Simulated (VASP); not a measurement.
# PtSe4 in VASP: a series of runs

The runs below take PtSe4 through single point, relaxation of the atoms, with PBEsol.

Program: VASP 6.6.1. These are calculated values, not measurements. Logs are shortened: lines on timing, memory, paths and dates and some standing lists are left out, and cuts for length are marked.

### 1 The cell of the first run

The cell holds a slab with vacuum, 5 atoms: a = 3.760 Å, b = 3.760 Å, c = 22.190 Å, α = 90.00°, β = 90.00°, γ = 120.00°.

### 2 Single point, PBEsol, non-collinear spin, zero start, spin-orbit coupling

File INCAR:

```
  PREC = Accurate
  ENCUT = 520
  EDIFF = 1E-7
  ISMEAR = 0
  SIGMA = 0.1
  LREAL = False
  LASPH = True
  NELM = 150
  ALGO = Normal
  ISIF = 2
  LWAVE = False
  LCHARG = False
  MAGMOM = 0 0 0 0 0 0 0 0 0 0 0 0 0 0 0
  LORBIT = 11
  LSORBIT = True
  GGA_COMPAT = False
  LORBMOM = True
  LMAXMIX = 4
  LDIPOL = True
  IDIPOL = 3
  DIPOL = 0.5 0.5 0.500
  GGA = PS
  NBANDS = 49
```

File KPOINTS:

```
regular mesh
0
Gamma
  9 9 1
```

File POSCAR:

```
PtSe4
1.0
    3.7603063796      0.0000000000      0.0000000000
   -1.8801531898      3.2565208507      0.0000000000
    0.0000000000      0.0000000000     22.1900263333
Se Pt
4 1
Direct
    0.3333333333      0.6666666667      0.3590840987
    0.6666666667      0.3333333333      0.4370293495
    0.3333333333      0.6666666667      0.5629706545
    0.6666666667      0.3333333333      0.6409158888
    0.0000000000      0.0000000000      0.5000000085
```

Potentials or basis: VASP PAW PBE potentials, release 64 (Se, Pt).

The run is started by

```bash
> cat potpaw_PBE.64/Se/POTCAR potpaw_PBE.64/Pt/POTCAR > POTCAR
> mpirun -np 1 vasp_ncl > vasp.out
```

OUTCAR:

```text
PREC = Accurate
   ENCUT = 520
   EDIFF = 1E-7
   ISMEAR = 0
   LREAL = False
   LASPH = True
   NELM = 150
   ISIF = 2
   LORBIT = 11
   LSORBIT = True
   GGA = PS

 ion  position               nearest neighbor table
   1  0.333  0.667  0.359-   2 2.78   2 2.78   2 2.78
   2  0.667  0.333  0.437-   5 2.58   5 2.58   5 2.58   1 2.78   1 2.78   1 2.78
   3  0.333  0.667  0.563-   5 2.58   5 2.58   5 2.58   4 2.78   4 2.78   4 2.78
   4  0.667  0.333  0.641-   3 2.78   3 2.78   3 2.78
   5  0.000  0.000  0.500-   3 2.58   3 2.58   3 2.58   2 2.58   2 2.58   2 2.58

  LATTYP: Found a hexagonal cell.
 ALAT       =     3.7603063796
 C/A-ratio  =     5.9011219016

  Lattice vectors:

 A1 = (   3.7603063796,   0.0000000000,   0.0000000000)
 A2 = (  -1.8801531898,   3.2565208507,   0.0000000000)
 A3 = (   0.0000000000,   0.0000000000,  22.1900263333)

Analysis of symmetry for initial positions (statically):
=====================================================================
 Subroutine PRICEL returns:
 Original cell was already a primitive cell.

 Routine SETGRP: Setting up the symmetry group for a
 hexagonal supercell.

 Subroutine GETGRP returns: Found 12 space group operations
 (whereof 12 operations were pure point group operations)
 out of a pool of 24 trial point group operations.

The static configuration has the point symmetry D_3d.

Analysis of symmetry for dynamics (positions and initial velocities):
=====================================================================
 Subroutine PRICEL returns:
 Original cell was already a primitive cell.

 Routine SETGRP: Setting up the symmetry group for a
 hexagonal supercell.

 Subroutine GETGRP returns: Found 12 space group operations
 (whereof 12 operations were pure point group operations)
 out of a pool of 24 trial point group operations.

The dynamic configuration has the point symmetry D_3d.

Analysis of structural, dynamic, and magnetic symmetry:
=====================================================================
 Subroutine PRICEL returns:
 Original cell was already a primitive cell.

 Routine SETGRP: Setting up the symmetry group for a
 hexagonal supercell.

 Subroutine GETGRP returns: Found 12 space group operations
 (whereof 12 operations were pure point group operations)
 out of a pool of 24 trial point group operations.

The overall configuration has the point symmetry D_3d.

 Subroutine INISYM returns: Found 12 space group operations
 (whereof 12 operations are pure point group operations),
 and found     1 'primitive' translations

----------------------------------------------------------------------------------------

                                     Primitive cell

  volume of cell :     271.7283

  direct lattice vectors                    reciprocal lattice vectors
     3.760306380  0.000000000  0.000000000     0.265935777  0.153538093  0.000000000
    -1.880153190  3.256520851  0.000000000     0.000000000  0.307076185  0.000000000
     0.000000000  0.000000000 22.190026333     0.000000000  0.000000000  0.045065291

  length of vectors
     3.760306380  3.760306380 22.190026333     0.307076185  0.307076185  0.045065291

  position of ions in fractional coordinates (direct lattice)
     0.333333333  0.666666667  0.359084099
     0.666666667  0.333333333  0.437029350
     0.333333333  0.666666667  0.562970654
     0.666666667  0.333333333  0.640915889
     0.000000000  0.000000000  0.500000009

  ion indices of the primitive-cell ions
   primitive index   ion index
                 1           1
                 2           2
                 3           3
                 4           4
                 5           5

----------------------------------------------------------------------------------------

 KPOINTS: regular mesh

Automatic generation of k-mesh.
 Grid dimensions read from file:
 generate k-points for:    9    9    1

 Generating k-lattice:

  Cartesian coordinates                     Fractional coordinates (reciprocal lattice)
     0.029548420  0.017059788  0.000000000     0.111111111 -0.000000000  0.000000000
     0.000000000  0.034119576  0.000000000     0.000000000  0.111111111  0.000000000
     0.000000000  0.000000000  0.045065291     0.000000000  0.000000000  1.000000000

  Length of vectors
     0.034119576  0.034119576  0.045065291

  Shift w.r.t. Gamma in fractional coordinates (k-lattice)
     0.000000000  0.000000000  0.000000000

 Subroutine IBZKPT returns following result:
 ===========================================

 Found     12 irreducible k-points:

 Following reciprocal coordinates:
            Coordinates               Weight
  0.000000  0.000000  0.000000      1.000000
  0.111111 -0.000000  0.000000      6.000000
  0.222222 -0.000000  0.000000      6.000000
[... 61 lines left out ...]
 maximum number of plane-waves:     14726
 NGX is ok and might be reduce to    28

 number of electron      34.0000000 magnetization       0.0000000      0.0000000      0.0000000

 number of electron      33.9999998 magnetization      -0.0000000     -0.0000000     -0.0000000

 number of electron      33.9999998 magnetization       0.0000000     -0.0000000     -0.0000000

 dipolmoment           0.000000      0.000000     -0.000000 electrons x Angstroem

 number of electron      33.9999998 magnetization       0.0000000      0.0000000     -0.0000000

 dipolmoment           0.000000      0.000000      0.000000 electrons x Angstroem

 Free energy of the ion-electron system (eV)
  ---------------------------------------------------
  ext. energy  EPLUGINS =         0.00000000
  ---------------------------------------------------
  free energy    TOTEN  =       -21.56375649 eV

  energy without entropy =      -21.54202125  energy(sigma->0) =      -21.55288887

 E-fermi :  -1.3653     XC(G=0):  -4.6803

 val. band max:       -1.3780906509   @ k =   0.1111  -0.0000   0.0000
 cond. band min:      -1.2648811888   @ k =   0.3333   0.1111   0.0000
 fundamental gap:      0.1132094621
 Fermi energy:        -1.3652957792

 k-point     1 :       0.0000    0.0000    0.0000
  band No.  band energies     occupation
      1     -16.9828      1.00000
      2     -16.9828      1.00000
      3     -16.2539      1.00000
      4     -16.2539      1.00000
      5     -13.4780      1.00000
      6     -13.4780      1.00000
[... 577 lines left out ...]
     45       6.2854      0.00000
     46       6.2854      0.00000
 [bands above 46 left out]

------------------------ aborting loop because EDIFF is reached ----------------------------------------

 vacuum level on the upper side and lower side of the slab       (xc-potential included)        -0.094        -0.094

  FORCE on cell =-STRESS in cart. coord.  units (eV):
  Direction    XX          YY          ZZ          XY          YZ          ZX
  --------------------------------------------------------------------------------------
  -------------------------------------------------------------------------------------
  Total       -4.0853268     -4.0853268     -0.0312109     -0.0000000      0.0000000      0.0000000
  in kB      -24.0880957    -24.0880957     -0.1840271     -0.0000000      0.0000000      0.0000000
  external PRESSURE =     -16.1200729 kB  Pullay stress =       0.0000000 kB

 VOLUME and BASIS-vectors are now :
 -----------------------------------------------------------------------------
  energy-cutoff  :      520.00
  volume of cell :      271.73
      direct lattice vectors                 reciprocal lattice vectors
     3.760306380  0.000000000  0.000000000     0.265935777  0.153538093  0.000000000
    -1.880153190  3.256520851  0.000000000     0.000000000  0.307076185  0.000000000
     0.000000000  0.000000000 22.190026333     0.000000000  0.000000000  0.045065291

 POSITION                                       TOTAL-FORCE (eV/Angst)
 -----------------------------------------------------------------------------------
     -0.00000      2.17101      7.96809         0.000000      0.000000     -0.008919
      1.88015      1.08551      9.69769         0.000000      0.000000      0.025678
     -0.00000      2.17101     12.49233         0.000000      0.000000     -0.025678
      1.88015      1.08551     14.22194        -0.000000     -0.000000      0.008919
      0.00000      0.00000     11.09501        -0.000000      0.000000      0.000000
 -----------------------------------------------------------------------------------
    total drift:                               -0.000000      0.000000     -0.000049

  FREE ENERGIE OF THE ION-ELECTRON SYSTEM (eV)
  ---------------------------------------------------
  free  energy   TOTEN  =       -21.5637564878 eV

  energy  without entropy=      -21.5420212539  energy(sigma->0) =      -21.55288887

 vacuum level on the upper side and lower side of the slab         4.098         4.098

 orbital moment (x)

 # of ion     p       d       tot
 ----------------------------------------
  1        -0.000  -0.000  -0.000
  2        -0.000  -0.000  -0.000
  3        -0.000  -0.000  -0.000
  4        -0.000  -0.000  -0.000
  5        -0.000   0.000   0.000
 ----------------------------------------
           -0.000  -0.000  -0.000

 orbital moment (y)

 # of ion     p       d       tot
 ----------------------------------------
  1         0.000  -0.000   0.000
  2        -0.000  -0.000  -0.000
  3        -0.000   0.000  -0.000
  4         0.000  -0.000   0.000
  5        -0.000   0.000  -0.000
 ----------------------------------------
            0.000  -0.000   0.000

 orbital moment (z)

 # of ion     p       d       tot
 ----------------------------------------
  1         0.000   0.000   0.000
  2         0.000  -0.000  -0.000
  3         0.000  -0.000  -0.000
  4         0.000   0.000   0.000
  5         0.000  -0.000  -0.000
 ----------------------------------------
            0.000  -0.000  -0.000

 Spin-Orbit-Coupling matrix elements

 Ion:    1  E_soc:     -0.0694591
 l=   1
     0.0000000    -0.0120087    -0.0107044
    -0.0120087     0.0000000    -0.0120087
    -0.0107044    -0.0120087     0.0000000
 l=   2
     0.0000000    -0.0000004     0.0000000    -0.0000004    -0.0000043
    -0.0000004     0.0000000    -0.0000009    -0.0000000    -0.0000004
     0.0000000    -0.0000009     0.0000000    -0.0000009     0.0000000
    -0.0000004    -0.0000000    -0.0000009     0.0000000    -0.0000004
    -0.0000043    -0.0000004     0.0000000    -0.0000004     0.0000000
 l=   3
     0.0000000     0.0000000     0.0000000     0.0000000     0.0000000     0.0000000     0.0000000
     0.0000000     0.0000000     0.0000000     0.0000000     0.0000000     0.0000000     0.0000000
     0.0000000     0.0000000     0.0000000     0.0000000     0.0000000     0.0000000     0.0000000
     0.0000000     0.0000000     0.0000000     0.0000000     0.0000000     0.0000000     0.0000000
[... 69 lines left out ...]
 l=   2
     0.0000000    -0.0171470     0.0000000    -0.0171470    -0.0626837
    -0.0171470     0.0000000    -0.0458235    -0.0192995    -0.0171470
     0.0000000    -0.0458235     0.0000000    -0.0458235     0.0000000
    -0.0171470    -0.0192995    -0.0458235     0.0000000    -0.0171470
    -0.0626837    -0.0171470     0.0000000    -0.0171470     0.0000000
 l=   3
     0.0000000     0.0000000     0.0000000     0.0000000     0.0000000     0.0000000     0.0000000
     0.0000000     0.0000000     0.0000000     0.0000000     0.0000000     0.0000000     0.0000000
     0.0000000     0.0000000     0.0000000     0.0000000     0.0000000     0.0000000     0.0000000
     0.0000000     0.0000000     0.0000000     0.0000000     0.0000000     0.0000000     0.0000000
     0.0000000     0.0000000     0.0000000     0.0000000     0.0000000     0.0000000     0.0000000
     0.0000000     0.0000000     0.0000000     0.0000000     0.0000000     0.0000000     0.0000000
     0.0000000     0.0000000     0.0000000     0.0000000     0.0000000     0.0000000     0.0000000

 total charge

# of ion       s       p       d       tot
------------------------------------------
    1        1.512   2.110   0.024   3.646
    2        1.519   2.053   0.104   3.677
    3        1.519   2.053   0.104   3.677
    4        1.512   2.110   0.024   3.646
    5        0.689   0.500   8.124   9.313
--------------------------------------------------
tot          6.753   8.827   8.380  23.959

 magnetization (x)

# of ion       s       p       d       tot
------------------------------------------
    1       -0.000  -0.000   0.000  -0.000
    2        0.000  -0.000   0.000  -0.000
    3       -0.000   0.000   0.000   0.000
    4       -0.000  -0.000   0.000  -0.000
    5        0.000   0.000   0.000   0.000
--------------------------------------------------
tot         -0.000  -0.000   0.000  -0.000

 magnetization (y)

# of ion       s       p       d       tot
------------------------------------------
    1        0.000   0.000   0.000   0.000
    2        0.000   0.000  -0.000  -0.000
    3        0.000   0.000  -0.000  -0.000
    4        0.000   0.000   0.000   0.000
    5        0.000   0.000   0.000   0.000
--------------------------------------------------
tot          0.000   0.000  -0.000  -0.000

 magnetization (z)

# of ion       s       p       d       tot
------------------------------------------
    1        0.000   0.000   0.000   0.000
    2        0.000   0.000   0.000   0.000
    3        0.000   0.000   0.000   0.000
    4        0.000   0.000   0.000   0.000
    5        0.000   0.000   0.000   0.000
--------------------------------------------------
tot          0.000   0.000   0.000   0.000
```

It took 5.9 min on 1 thread of AMD EPYC 9R45 (Zen 5), shared host; peak memory 0.92 GiB.

What came out:

| Quantity | Value |
| --- | --- |
| Free energy | -21.5638 eV |
| Largest force | 0.026 eV/Å |
| Net moment | 0.00 μB per cell |
| Valence electrons inside the program's atomic spheres | Se 3.65, 3.68 (each value once); Pt 9.31 |

Forces on the atoms (eV/Å):
```
Se   0.000  0.000 -0.009
Se   0.000  0.000  0.026
Se   0.000  0.000 -0.026
Se   0.000  0.000  0.009
Pt   0.000  0.000  0.000
```

Moments on the atoms (μB; x, y, z):
```
Se  0.00 0.00 0.00
Se  0.00 0.00 0.00
Se  0.00 0.00 0.00
Se  0.00 0.00 0.00
Pt  0.00 0.00 0.00
```

Caveat: the PAW data sets were made with another functional, which shifts forces and pressure a little.

### 3 Relaxation of the atoms, PBEsol

File INCAR:

```
SYSTEM = PtSe4
PREC = Accurate
ENCUT = 520
EDIFF = 1E-7
ISMEAR = 0
SIGMA = 0.1
LREAL = .FALSE.
LASPH = .TRUE.
NELM = 80
ALGO = Normal
ISIF = 2
LWAVE = .FALSE.
LCHARG = .FALSE.
LDIPOL = .TRUE.
IDIPOL = 3
DIPOL = 0.5 0.5 0.500
GGA = PS
IBRION = 2
NSW = 80
EDIFFG = -0.02
```

File KPOINTS:

```
regular mesh
0
G
  9 9 1
  0 0 0
```

File POSCAR:

```
PtSe4
1.0
    3.7603063796      0.0000000000      0.0000000000
   -1.8801531898      3.2565208507      0.0000000000
    0.0000000000      0.0000000000     22.1900263333
Se Pt
4 1
Direct
    0.3333333333      0.6666666667      0.3379896845
    0.6666666667      0.3333333333      0.4428469366
    0.3333333333      0.6666666667      0.5571530634
    0.6666666667      0.3333333333      0.6620103155
    0.0000000000      0.0000000000      0.5000000000
```

Potentials or basis: VASP PAW PBE potentials, release 64 (Se, Pt).

The run is started by

```bash
> cat potpaw_PBE.64/Se/POTCAR potpaw_PBE.64/Pt/POTCAR > POTCAR
> mpirun -np 1 vasp_std > vasp.out
```

Run time: 9.9 min. Hardware: 1 thread of AMD EPYC 9R45 (Zen 5), shared host; peak memory 0.38 GiB.

It converged, with:

| Item | Value |
| --- | --- |
| Free energy | -21.1160 eV |
| Energy gained by relaxing | 141.5 meV/atom |
| Ionic steps | 14 |
| Largest force after relaxing | 0.007 eV/Å |
| Band gap on the k mesh | zero (bands 17 and 18 overlap by 0.49 eV) |

Forces on the atoms (eV/Å):
```
Se   0.000  0.000  0.002
Se   0.000  0.000  0.007
Se   0.000  0.000 -0.007
Se   0.000  0.000 -0.002
Pt   0.000  0.000  0.000
```

The path:
```tsv
step	energy change (eV)	largest force (eV/Å)	pressure (GPa)
1	0.0000	0.9068	-2.74
2	-0.1243	0.7864	-3.21
3	-0.3920	0.8679	-4.01
4	-0.1097	2.0801	-2.85
5	-0.4883	0.7553	-4.10
6	-0.4947	0.7276	-3.93
7	-0.5083	0.5518	-4.05
8	-0.5872	0.5777	-3.41
9	-0.6226	0.7927	-2.42
10	-0.6943	0.3158	-1.84
11	-0.7054	0.0870	-1.45
12	-0.7055	0.0883	-1.47
13	-0.7068	0.0433	-1.57
14	-0.7073	0.0074	-1.68
```

Final structure:
```xyz
5
Lattice="3.7603 0.0000 0.0000 -1.8802 3.2565 0.0000 0.0000 0.0000 22.1900" Properties=species:S:1:pos:R:3 pbc="T T T"
Se    0.0000    2.1710    7.9643
Se    1.8802    1.0855    9.6958
Se    0.0000    2.1710   12.4942
Se    1.8802    1.0855   14.2257
Pt    0.0000    0.0000   11.0950
```

Levels at points of the mesh, in eV from the Fermi level:
| k point | band 14 | band 15 | band 16 | band 17 | band 18 | band 19 | band 20 | band 21 |
| --- | --- | --- | --- | --- | --- | --- | --- | --- |
| (0.00, 0.00, 0.00) | -0.96 | -0.71 | -0.71 | 0.15 | 0.29 | 0.29 | 1.96 | 1.96 |

Caveat: the PAW data sets were made with another functional, which shifts forces and pressure a little; spin-orbit coupling is left out, which moves the levels of the heavy elements.

(Continued in part 2 of 2.)

The gap in the log of VASP goes by the Fermi energy; the results here count the filled bands.